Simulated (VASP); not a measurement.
# TlBr (Pm-3m) in VASP: a series of runs

The runs below take TlBr through single point, with PBE, PBEsol+D4, revPBE+D3(BJ).

All numbers are computed with VASP 6.6.1; they aren't measurements. Logs are shortened: lines on timing, memory, paths and dates and some standing lists are left out, and cuts for length are marked.

## 1. The cell of the first run

Symmetry: Pm-3m, No. 221, cubic system. The conventional cell has a = 3.980 Å, b = 3.980 Å, c = 3.980 Å, α = 90.00°, β = 90.00°, γ = 90.00°. Tl (site symmetry m-3m) has 8 Br at 3.45 Å and 6 Tl at 3.98 Å within 4.5 Å. Br (site symmetry m-3m) has 8 Tl at 3.45 Å and 6 Br at 3.98 Å within 4.5 Å.

## 2. Single point, PBE

Contents of INCAR:

```
SYSTEM = TlBr
PREC = Accurate
ENCUT = 500
EDIFF = 1E-6
ISMEAR = -1
SIGMA = 0.02
LREAL = .False.
LASPH = .True.
NELM = 120
ALGO = Normal
ISIF = 2
LWAVE = .False.
LCHARG = .False.
GGA = PE
NBANDS = 17
GGA_COMPAT = .False.
```

Contents of KPOINTS:

```
regular mesh
0
Gamma
  3 3 3
  0 0 0
```

Contents of POSCAR:

```
TlBr
1.0
    3.9800000000      0.0000000000      0.0000000000
    0.0000000000      3.9800000000      0.0000000000
    0.0000000000      0.0000000000      3.9800000000
Tl Br
1 1
Direct
    0.0000000000      0.0000000000      0.0000000000
    0.5000000000      0.5000000000      0.5000000000
```

Potentials or basis: VASP PAW PBE potentials, release 64 (Tl_d, Br).

On the command line:

```bash
cat potpaw_PBE.64/Tl_d/POTCAR potpaw_PBE.64/Br/POTCAR > POTCAR
mpirun -np 1 vasp_std > vasp.out
```

OUTCAR:

```text
SYSTEM = TlBr
   PREC = Accurate
   ENCUT = 500
   EDIFF = 1E-6
   ISMEAR = -1
   LREAL = .False.
   LASPH = .True.
   NELM = 120
   ISIF = 2
   GGA = PE

 ion  position               nearest neighbor table
   1  0.000  0.000  0.000-   2 3.45   2 3.45   2 3.45   2 3.45   2 3.45   2 3.45   2 3.45   2 3.45

   2  0.500  0.500  0.500-   1 3.45   1 3.45   1 3.45   1 3.45   1 3.45   1 3.45   1 3.45   1 3.45

  LATTYP: Found a simple cubic cell.
 ALAT       =     3.9800000000

  Lattice vectors:

 A1 = (   3.9800000000,   0.0000000000,   0.0000000000)
 A2 = (   0.0000000000,   3.9800000000,   0.0000000000)
 A3 = (   0.0000000000,   0.0000000000,   3.9800000000)

Analysis of symmetry for initial positions (statically):
=====================================================================
 Subroutine PRICEL returns:
 Original cell was already a primitive cell.

 Routine SETGRP: Setting up the symmetry group for a
 simple cubic supercell.

 Subroutine GETGRP returns: Found 48 space group operations
 (whereof 48 operations were pure point group operations)
 out of a pool of 48 trial point group operations.

The static configuration has the point symmetry O_h .

Analysis of symmetry for dynamics (positions and initial velocities):
=====================================================================
 Subroutine PRICEL returns:
 Original cell was already a primitive cell.

 Routine SETGRP: Setting up the symmetry group for a
 simple cubic supercell.

 Subroutine GETGRP returns: Found 48 space group operations
 (whereof 48 operations were pure point group operations)
 out of a pool of 48 trial point group operations.

The dynamic configuration has the point symmetry O_h .

 Subroutine INISYM returns: Found 48 space group operations
 (whereof 48 operations are pure point group operations),
 and found     1 'primitive' translations

----------------------------------------------------------------------------------------

                                     Primitive cell

  volume of cell :      63.0448

  direct lattice vectors                    reciprocal lattice vectors
     3.980000000  0.000000000  0.000000000     0.251256281  0.000000000  0.000000000
     0.000000000  3.980000000  0.000000000     0.000000000  0.251256281  0.000000000
     0.000000000  0.000000000  3.980000000     0.000000000  0.000000000  0.251256281

  length of vectors
     3.980000000  3.980000000  3.980000000     0.251256281  0.251256281  0.251256281

  position of ions in fractional coordinates (direct lattice)
     0.000000000  0.000000000  0.000000000
     0.500000000  0.500000000  0.500000000

  ion indices of the primitive-cell ions
   primitive index   ion index
                 1           1
                 2           2

----------------------------------------------------------------------------------------

 KPOINTS: regular mesh

Automatic generation of k-mesh.
 Grid dimensions read from file:
 generate k-points for:    3    3    3

 Generating k-lattice:

  Cartesian coordinates                     Fractional coordinates (reciprocal lattice)
     0.083752094  0.000000000  0.000000000     0.333333333  0.000000000  0.000000000
     0.000000000  0.083752094  0.000000000     0.000000000  0.333333333  0.000000000
     0.000000000  0.000000000  0.083752094     0.000000000  0.000000000  0.333333333

  Length of vectors
     0.083752094  0.083752094  0.083752094

  Shift w.r.t. Gamma in fractional coordinates (k-lattice)
     0.000000000  0.000000000  0.000000000

 Subroutine IBZKPT returns following result:
 ===========================================

 Found      4 irreducible k-points:

 Following reciprocal coordinates:
            Coordinates               Weight
  0.000000  0.000000  0.000000      1.000000
  0.333333  0.000000  0.000000      6.000000
  0.333333  0.333333  0.000000     12.000000
  0.333333  0.333333  0.333333      8.000000
   k-points           NKPTS =      4   k-points in BZ     NKDIM =      4   number of bands    NBANDS=     17
   number of dos      NEDOS =    301   number of ions     NIONS =      2
   total plane-waves  NPLWV =  27000
   dimension x,y,z NGX =    30 NGY =   30 NGZ =   30
   dimension x,y,z NGXF=    60 NGYF=   60 NGZF=   60
   ions per type =               1   1
   NGX,Y,Z   is equivalent  to a cutoff of  12.53, 12.53, 12.53 a.u.
   NGXF,Y,Z  is equivalent  to a cutoff of  25.06, 25.06, 25.06 a.u.
 SYSTEM =  TlBr
   PREC   = accura    normal or accurate (medium, high low for compatibility)
   ISTART =      0    job   : 0-new  1-cont  2-samecut
   ICHARG =      2    charge: 1-file 2-atom 10-const
   ISPIN  =      1    spin polarized calculation?
   LNONCOLLINEAR =      F non collinear calculations
   LSORBIT =      F    spin-orbit coupling
   LASPH  =      T    aspherical Exc in radial PAW
   ENCUT  =  500.0 eV  36.75 Ry    6.06 a.u.   7.26  7.26  7.26*2*pi/ulx,y,z
   NELM   =    120;   NELMIN=  2; NELMDL= -5     # of ELM steps
   EDIFF  = 0.1E-05   stopping-criterion for ELM
   LREAL  =      F    real-space projection
   EDIFFG = 0.1E-04   stopping-criterion for IOM
   NSW    =      0    number of steps for IOM
   IBRION =     -1    ionic relax: 0-MD 1-quasi-New 2-CG
   NFREE  =      0    steps in history (QN), initial steepest desc. (CG)
   ISIF   =      2    stress and relaxation
   ISYM   =      2    0-nonsym 1-usesym 2-fastsym
   POTIM  = 0.5000    time-step for ionic-motion
   TEBEG  =    0.0;   TEEND  =   0.0 temperature during run
   PSTRESS=    0.0 pullay stress
   NELECT =      20.0000    total number of electrons
   NUPDOWN=      -1.0000    fix difference up-down
   EMIN   =  10.00;   EMAX   =-10.00  energy-range for DOS
   EFERMI =   0.00;   METHOD = LEGACY
   ISMEAR =    -1;   SIGMA  =   0.02  broadening in eV -4-tet -1-fermi 0-gaus
   EFERMI_NEDOS =   21; number of points for ismear=-14 and -15
   IALGO  =     38    algorithm
   IMIX   =      4    mixing-type and parameters
     AMIX     =   0.40;   BMIX     =  1.00
     AMIX_MAG =   1.60;   BMIX_MAG =  1.00
  volume/ion in A,a.u.               =      31.52       212.72
  Fermi-wavevector in a.u.,A,eV,Ry     =   1.116525  2.109926 16.961403  1.246628
  Thomas-Fermi vector in A             =   2.253140
   LORBIT       =      0    0 simple, 1 ext, 2 COOP (PROOUT), +10 PAW based schemes
   GGA     = PE    functional components
   LHFCALC =     F    Hartree Fock is set to
   AEXX    =    0.0000 exact exchange contribution
   IVDW    =     0    specifies the selected vdW correction
   LEPSILON=     F    determine dielectric tensor
   LRPA    =     F    only Hartree local field effects (RPA)
 non-spin polarized calculation
  energy-cutoff  :      500.00
  volume of cell :       63.04
 maximum number of plane-waves:      1614
 NGX is ok and might be reduce to    30
   NGX = 15   NGY = 15   NGZ = 15

 number of electron      20.0000005 magnetization

 Free energy of the ion-electron system (eV)
  ---------------------------------------------------
  ext. energy  EPLUGINS =         0.00000000
  ---------------------------------------------------
  free energy    TOTEN  =        -5.52419508 eV

  energy without entropy =       -5.52419508  energy(sigma->0) =       -5.52419508

 E-fermi :   2.2738     XC(G=0):  -8.9697

 val. band max:        1.7918418424   @ k =   0.3333   0.0000   0.0000
 cond. band min:       5.4290986874   @ k =   0.3333   0.0000   0.0000
 fundamental gap:      3.6372568451
 Fermi energy:         2.2738037467

 k-point     1 :       0.0000    0.0000    0.0000
  band No.  band energies     occupation
      1     -11.3491      2.00000
      2      -7.7320      2.00000
      3      -7.7320      2.00000
      4      -7.5555      2.00000
      5      -7.5555      2.00000
      6      -7.5555      2.00000
[... 9 lines left out ...]
     16      13.5428      0.00000
     17      15.8226      0.00000

 k-point     2 :       0.3333    0.0000    0.0000
  band No.  band energies     occupation
      1     -11.1745      2.00000
      2      -7.7243      2.00000
      3      -7.6355      2.00000
      4      -7.6008      2.00000
      5      -7.6008      2.00000
      6      -7.5515      2.00000
[... 9 lines left out ...]
     16      13.6291      0.00000
     17      15.8985      0.00000

 k-point     3 :       0.3333    0.3333    0.0000
  band No.  band energies     occupation
      1     -11.0654      2.00000
      2      -7.6765      2.00000
      3      -7.5925      2.00000
      4      -7.5880      2.00000
      5      -7.5838      2.00000
      6      -7.5661      2.00000
[... 9 lines left out ...]
     16      13.2758      0.00000
     17      14.7786      0.00000

 k-point     4 :       0.3333    0.3333    0.3333
  band No.  band energies     occupation
      1     -10.9458      2.00000
      2      -7.6508      2.00000
      3      -7.6508      2.00000
      4      -7.5891      2.00000
      5      -7.5609      2.00000
      6      -7.5609      2.00000
[... 9 lines left out ...]
     16      13.4546      0.00000
     17      17.3641      0.00000

------------------------ aborting loop because EDIFF is reached ----------------------------------------

  FORCE on cell =-STRESS in cart. coord.  units (eV):
  Direction    XX          YY          ZZ          XY          YZ          ZX
  --------------------------------------------------------------------------------------
  -------------------------------------------------------------------------------------
  Total        0.4220757      0.4220757      0.4220757      0.0000000      0.0000000      0.0000000
  in kB       10.7263448     10.7263448     10.7263448      0.0000000      0.0000000      0.0000000
  external PRESSURE =      10.7263448 kB  Pullay stress =       0.0000000 kB

 VOLUME and BASIS-vectors are now :
 -----------------------------------------------------------------------------
  energy-cutoff  :      500.00
  volume of cell :       63.04
      direct lattice vectors                 reciprocal lattice vectors
     3.980000000  0.000000000  0.000000000     0.251256281  0.000000000  0.000000000
     0.000000000  3.980000000  0.000000000     0.000000000  0.251256281  0.000000000
     0.000000000  0.000000000  3.980000000     0.000000000  0.000000000  0.251256281

 POSITION                                       TOTAL-FORCE (eV/Angst)
 -----------------------------------------------------------------------------------
      0.00000      0.00000      0.00000         0.000000      0.000000      0.000000
      1.99000      1.99000      1.99000         0.000000      0.000000      0.000000
 -----------------------------------------------------------------------------------
    total drift:                                0.000000     -0.000000     -0.000000

  FREE ENERGIE OF THE ION-ELECTRON SYSTEM (eV)
  ---------------------------------------------------
  free  energy   TOTEN  =        -5.5241950818 eV

  energy  without entropy=       -5.5241950817  energy(sigma->0) =       -5.52419508
```

Run time: 8.2 s. Hardware: 1 thread of Intel Xeon Platinum 8259CL at 2.50GHz (Skylake/Cascade Lake), shared host; peak memory 0.16 GiB.

What came out:

* Free energy: -5.5242 eV
* Pressure: 1.1 GPa
* Band gap on the k mesh: 3.64 eV

Caveat: the k points lie up to 0.53 Å⁻¹ apart; spin-orbit coupling is left out, which moves the levels of the heavy elements; an odd mesh through Γ misses points on the zone boundary, where band edges can lie.

## 3. Single point, PBEsol+D4

Contents of INCAR:

```
SYSTEM = TlBr
PREC = Accurate
ENCUT = 500
EDIFF = 1E-6
ISMEAR = -1
SIGMA = 0.05
LREAL = .FALSE.
LASPH = .TRUE.
NELM = 120
ALGO = Normal
ISIF = 2
LWAVE = .FALSE.
LCHARG = .FALSE.
GGA = PS
IVDW = 13
NBANDS = 17
GGA_COMPAT = .FALSE.
```

Contents of KPOINTS:

```
regular mesh
0
G
  7 7 7
  0 0 0
```

Contents of POSCAR:

```
TlBr
1.0
    3.9775677115      0.0000000000      0.0000000000
    0.0000000000      3.9775677115      0.0000000000
    0.0000000000      0.0000000000      3.9775677115
Tl Br
1 1
Direct
    0.0000000000      0.0000000000      0.0000000000
    0.5000000000      0.5000000000      0.5000000000
```

Potentials or basis: VASP PAW PBE potentials, release 64 (Tl_d, Br).

On the command line:

```bash
cat potpaw_PBE.64/Tl_d/POTCAR potpaw_PBE.64/Br/POTCAR > POTCAR
mpirun -np 1 vasp_std > vasp.out
```

OUTCAR:

```text
SYSTEM = TlBr
   PREC = Accurate
   ENCUT = 500
   EDIFF = 1E-6
   ISMEAR = -1
   LREAL = .FALSE.
   LASPH = .TRUE.
   NELM = 120
   ISIF = 2
   GGA = PS
   IVDW = 13

 ion  position               nearest neighbor table
   1  0.000  0.000  0.000-   2 3.44   2 3.44   2 3.44   2 3.44   2 3.44   2 3.44   2 3.44   2 3.44

   2  0.500  0.500  0.500-   1 3.44   1 3.44   1 3.44   1 3.44   1 3.44   1 3.44   1 3.44   1 3.44

  LATTYP: Found a simple cubic cell.
 ALAT       =     3.9775677115

  Lattice vectors:

 A1 = (   3.9775677115,   0.0000000000,   0.0000000000)
 A2 = (   0.0000000000,   3.9775677115,   0.0000000000)
[... 580 lines left out ...]
  DFT-D4 for vdW energy calculation

  Edisp (eV):   -0.38477

  FORCE on cell =-STRESS in cart. coord.  units (eV):
  Direction    XX          YY          ZZ          XY          YZ          ZX
  --------------------------------------------------------------------------------------
  -------------------------------------------------------------------------------------
  Total      -0.01828    -0.01828    -0.01828    -0.00000     0.00000     0.00000
  in kB      -0.46536    -0.46536    -0.46536    -0.00000     0.00000     0.00000
  external pressure =       -0.47 kB  Pullay stress =        0.00 kB

 VOLUME and BASIS-vectors are now :
 -----------------------------------------------------------------------------
  energy-cutoff  :      500.00
  volume of cell :       62.93
      direct lattice vectors                 reciprocal lattice vectors
     3.977567711  0.000000000  0.000000000     0.251409925  0.000000000  0.000000000
     0.000000000  3.977567711  0.000000000     0.000000000  0.251409925  0.000000000
     0.000000000  0.000000000  3.977567711     0.000000000  0.000000000  0.251409925

 POSITION                                       TOTAL-FORCE (eV/Angst)
 -----------------------------------------------------------------------------------
      0.00000      0.00000      0.00000         0.000000      0.000000      0.000000
      1.98878      1.98878      1.98878         0.000000      0.000000      0.000000
 -----------------------------------------------------------------------------------
    total drift:                                0.000000     -0.000000     -0.000000

  FREE ENERGIE OF THE ION-ELECTRON SYSTEM (eV)
  ---------------------------------------------------
  free  energy   TOTEN  =        -6.4057172758 eV

  energy  without entropy=       -6.4057172757  energy(sigma->0) =       -6.40571728
```

OSZICAR:

```text
N       E                     dE             d eps       ncg     rms          rms(c)
DAV:   1     0.955487454640E+02    0.95549E+02   -0.94625E+03   688   0.986E+02
DAV:   2    -0.277455904132E+01   -0.98323E+02   -0.95221E+02   843   0.221E+02
DAV:   3    -0.623748905606E+01   -0.34629E+01   -0.34542E+01   791   0.363E+01
DAV:   4    -0.625713061444E+01   -0.19642E-01   -0.19640E-01   867   0.328E+00
DAV:   5    -0.625733283556E+01   -0.20222E-03   -0.20222E-03   801   0.319E-01    0.285E+00
DAV:   6    -0.604381813105E+01    0.21351E+00   -0.33555E-01   736   0.299E+00    0.161E+00
DAV:   7    -0.602171929870E+01    0.22099E-01   -0.99779E-02   740   0.143E+00    0.846E-01
DAV:   8    -0.602116343534E+01    0.55586E-03   -0.14253E-02   750   0.753E-01    0.176E-01
DAV:   9    -0.602087672306E+01    0.28671E-03   -0.12570E-03   754   0.191E-01    0.653E-02
DAV:  10    -0.602095318889E+01   -0.76466E-04   -0.19187E-04   773   0.700E-02    0.266E-02
DAV:  11    -0.602094701618E+01    0.61727E-05   -0.21921E-05   772   0.278E-02    0.693E-03
DAV:  12    -0.602094734945E+01   -0.33327E-06   -0.16656E-06   728   0.745E-03
   1 F= -.64057173E+01 E0= -.64057173E+01  d E =-.103723E-09
```

It took 16 s on 1 thread of Intel Xeon Platinum 8259CL at 2.50GHz (Skylake/Cascade Lake), shared host; peak memory 0.17 GiB.

Results:

```
Free energy                : -6.4057 eV
Pressure                   : 0.0 GPa
Band gap on the k mesh     : 2.19 eV
Dispersion energy per atom : -0.192 eV
```

Caveat: the PAW data sets were made with another functional, which shifts forces and pressure a little; spin-orbit coupling is left out, which moves the levels of the heavy elements; an odd mesh through Γ misses points on the zone boundary, where band edges can lie.

[end of part 1 of 2]
